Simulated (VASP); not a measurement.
Write the native input for VASP 6.6.1 that does the following.

```yaml
Task: single point
Functional: PBE
Potentials_or_basis: VASP PAW PBE potentials, release 64 (La, Zr_sv, O, F)
Cutoff: 520 eV
k_mesh: 8 × 8 × 6
Occupations: gaussian, width 0.02 eV
Spin: no spin polarisation
Dipole_correction: no
Further_INCAR_settings: ALGO = Normal; EDIFF = 1e-06; NBANDS = 33
```

The structure of LaZrO3F lies in POSCAR:

```
LaZrO3F
1.0
    3.7737857108      0.0000000000      0.0000000000
    0.0000000000      3.9217524826      0.0000000000
    0.0000000000      0.0000000000      5.6148770200
La Zr O F
1 1 3 1
Direct
    0.0000000000      0.5000000000      0.5000000000
    0.5000000000      0.0000000000      0.0000000000
    0.0000000000      0.0000000000      0.2229200728
    0.0000000000      0.0000000000      0.7770799272
    0.5000000000      0.5000000000      0.0000000000
    0.5000000000      0.0000000000      0.5000000000
```

The cell was generated, and may not be a known phase.

The input as run:

INCAR

```
ALGO = Normal
EDIFF = 1E-6
ENCUT = 520
GGA = PE
ISIF = 2
ISMEAR = 0
LASPH = T
LCHARG = T
LELF = T
LREAL = F
LVHAR = T
LWAVE = F
NBANDS = 33
NELM = 60
PREC = Accurate
SIGMA = 0.02
```

KPOINTS

```
k-points
0
Gamma
  8 8 6
```

Potentials or basis: VASP PAW PBE potentials, release 64 (La, Zr_sv, O, F).

Run with:

```console
$ cat potpaw_PBE.64/La/POTCAR potpaw_PBE.64/Zr_sv/POTCAR potpaw_PBE.64/O/POTCAR potpaw_PBE.64/F/POTCAR > POTCAR
$ mpirun -np 1 vasp_std > vasp.out
```

It gave:

The pressure is 0.0 GPa, the largest force is 0.023 eV/Å and the band gap on the k mesh is 0.97 eV.

Caveat: spin-orbit coupling is left out, which moves the levels of the heavy elements.

It took 8.4 min on 1 thread of Oxide Virtual Turin-like Processor, on a shared host, peak memory 0.38 GiB.
